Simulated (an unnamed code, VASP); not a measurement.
CdH in VASP and in the unnamed code

File INCAR:

```
SYSTEM = CdH
  PREC = Accurate
  ENCUT = 520
  EDIFF = 1E-7
  ISMEAR = -1
  SIGMA = 0.05
  LREAL = .FALSE.
  LASPH = .TRUE.
  NELM = 60
  ALGO = Normal
  ISIF = 2
  LWAVE = .FALSE.
  LCHARG = .FALSE.
  LDIPOL = .TRUE.
  IDIPOL = 3
  DIPOL = 0.5 0.5 0.500
  GGA = CA
  NBANDS = 21
```

Contents of KPOINTS:

```
Automatic mesh
0
G
  7 7 1
  0 0 0
```

Contents of POSCAR:

```
CdH
1.0
    4.1598075697      0.0000000000      0.0000000000
    0.0000000000      4.1598075697      0.0000000000
    0.0000000000      0.0000000000     17.1780000000
Cd H
2 2
Direct
    0.0000000000      0.0000000000      0.5000000000
    0.5000000000      0.5000000000      0.5000000000
    0.0000000000      0.5000000000      0.5342891748
    0.5000000000      0.0000000000      0.4657108252
```

Input for the unnamed code:

```yaml
crystal:
  lattice:
    - [4.1598075697, 0.0, 0.0]
    - [0.0, 4.1598075697, 0.0]
    - [0.0, 0.0, 17.178]
  atoms:
    - { symbol: Cd, position: [0.0, 0.0, 0.5] }
    - { symbol: Cd, position: [0.5, 0.5, 0.5] }
    - { symbol: H, position: [0.0, 0.5, 0.5342891748] }
    - { symbol: H, position: [0.5, 0.0, 0.4657108252] }
kpoints:
  mp_grid: { grid: [7, 7, 1] }
  band_path:
    path:
      - [0.0, 0.0, 0.0]
      - [0.0, 0.5, 0.0]
      - [0.5, 0.5, 0.0]
      - [0.0, 0.0, 0.0]
      - [0.0, 0.0, 0.5]
      - [0.0, 0.5, 0.5]
      - [0.5, 0.5, 0.5]
      - [0.0, 0.0, 0.5]
      - [0.0, 0.5, 0.0]
    npoints: 14
scf:
  occupations: { method: fermi_dirac, width: 0.05 }
hamiltonian:
  xc: lda
  pseudopotentials: { kind: all_electron, lapw: { basis_error: 0.001 } }
output:
  forces: true
  stress: true
  eigenvalues: true
  populations: true
  dos: { projected: true, de: 0.2, e_range: [-14, 8] }
efield:
  axis: 3
  amplitude: 0
  dipole_correction: true
```

Alike in both runs: task single point; functional LDA; k mesh 7 × 7 × 1; occupations fermi-dirac, width 0.05 eV; no spin polarisation.

|  | VASP | unnamed code |
| --- | --- | --- |
| version | VASP 6.6.1 | unnamed code |
| potentials or method | VASP PAW LDA potentials, release 64 (Cd, H), cutoff 520 eV | all-electron LAPW, scalar-relativistic |

```tsv
	VASP	unnamed code	unnamed code less VASP
rms of the force components (eV/Å)	0.017	0.022	+0.0049
```

LDA's correlation is that of Perdew and Zunger in VASP and of Perdew and Wang (1992) in the unnamed code. Atom by atom the forces differ by 0.005 eV/Å (rms over components). The unnamed code ran all-electron here, and VASP with PAW potentials.

How long it took:

|  | VASP | unnamed code |
| --- | --- | --- |
| wall time | not given | 52 s |
| run on | 1 core | 2 threads |
| processor | virtual AMD Turin | Arm Neoverse V1 |
| launch command | `mpirun -np 1 vasp_std > vasp.out` | `dft run input.yaml --threads 2 --pin off --max-ram 5120MiB --backend cpu --events-out ev --progress --plain --runs-dir out` |

Each time is that of a single run on a host shared with other jobs, which can slow it. A run may also have computed things that aren't shown. The unnamed code was a development build. These times show the scale of the cost.
